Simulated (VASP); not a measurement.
Here is a VASP 6.6.1 calculation.

Contents of INCAR:

```
SYSTEM = LaBiOF
ALGO     = Normal         ! electronic algorithm
EDIFF    = 1E-6           ! SCF threshold, eV
ENCUT    = 520            ! plane-wave cutoff, eV
GGA      = PE             ! functional
ISIF     = 2              ! what is computed and relaxed
ISMEAR   = 1              ! smearing method
ISYM     = 0            
LASPH    = .TRUE.         ! aspherical terms in the spheres
LCHARG   = .FALSE.        ! write CHGCAR
LREAL    = .FALSE.        ! projectors in reciprocal space
LWAVE    = .FALSE.        ! write WAVECAR
NBANDS   = 49             ! bands
NELM     = 100            ! most SCF steps
PREC     = Accurate       ! precision mode
SIGMA    = 0.001          ! smearing width, eV
```

KPOINTS

```
k-points
0
G
  4 4 1
  0 0 0
```

Contents of POSCAR:

```
LaBiOF
1.0
    2.7747550000      2.7725170000     -0.0002050000
    2.7932070000     -2.7909690000     -0.0047500000
    0.0125630000     -0.0115220000    -14.1509280000
O Bi F La
2 2 2 2
Direct
    0.2634336518      0.2526366216      0.0004598972
    0.7556903943      0.7529408376      0.9949599499
    0.2678872073      0.7591152489      0.9134446367
    0.7441347515      0.2400718827      0.0949545578
    0.2553145872      0.2433640956      0.5013354376
    0.7475669132      0.7399077835      0.4986364277
    0.2451776529      0.7320104940      0.6009906692
    0.7377679267      0.2459980177      0.3977848850
```

Potentials or basis: VASP PAW PBE potentials, release 64 (O, Bi_d, F, La).

Launch:

```console
$ cat potpaw_PBE.64/O/POTCAR potpaw_PBE.64/Bi_d/POTCAR potpaw_PBE.64/F/POTCAR potpaw_PBE.64/La/POTCAR > POTCAR
$ mpirun -np 1 vasp_std > vasp.out
```

Task: Predict the largest force.

Result: 1.878 eV/Å.

Task: Predict the pressure.

Result: 1.5 GPa.

Forces on the atoms (eV/Å):
```
O   -0.088 -0.081  0.017
O    0.151  0.118 -0.271
Bi  -0.180 -0.073  0.716
Bi   0.119  0.036 -0.516
F   -0.299 -0.061  0.006
F    0.035 -0.078  0.005
La   0.162 -0.119 -1.815
La   0.100  0.258  1.858
```

Caveat: the k points lie up to 0.44 Å⁻¹ apart, too coarse for converged energies and pressures of a metal; forces of over 1 eV/Å act on the atoms, so gaps and moduli don't describe the material at rest.

The PBE single point behind this (8 atoms in its input) needed 1.9 min (wall time) on one MPI rank of Intel Xeon 6975P-C (Granite Rapids). The host was shared with other jobs, which can slow a run.
